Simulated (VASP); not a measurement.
PbO:

```
Pb O
1.0
     3.07350    0.00000    0.00000
     0.00000    3.07350    0.00000
     0.00000    0.00000    3.17937
Pb O
1 1
Cartesian
  0.0000 0.0000 0.0000
  1.5367 1.5367 1.5897
```

This cell differs from its parent crystal: biaxial xy strain -3.3%.

Base run:

- Program: VASP 6.6.1
- Functional: r2SCAN
- Potentials or basis: VASP PAW PBE potentials, release 64 (Pb_d, O)
- Cutoff: 660 eV
- k mesh: 8 × 8 × 8
- Occupations: gaussian, width 0.01 eV
- Spin: no spin polarisation

Its results: band gap on the k mesh 0.28 eV (least direct gap 0.32 eV); pressure 8.8 GPa.

**Question.** The run is repeated on the same cell with these changes: functional from r2SCAN to PBE; cutoff from 660 eV to 600 eV; occupations from gaussian, width 0.01 eV to fermi-dirac, width 0.02 eV. What comes out?

**Answer.** Band gap on the k mesh 0.38 eV (least direct gap 0.64 eV); pressure 11.9 GPa.

Caveats: the structure was generated, so it needn't be the stable form of PbO; spin-orbit coupling is left out, which moves the levels of the heavy elements; the stress differs along the axes, from 4 to 11 GPa (at least some runs); the PAW data sets were made with another functional, which shifts forces and pressure a little (at least some runs); the stress differs along the axes, from 7 to 14 GPa (at least some runs).

A k mesh can miss the band edges.

Wall times with 2 atoms in the input: PBE single point, 56 s; r2SCAN single point, 3.3 min. They ran on one MPI rank of Intel Xeon 8481C. Launch command: `mpirun -np 1 vasp_std > vasp.out`. Each time covers all that its run computed. The hosts were shared, so the times are rough.
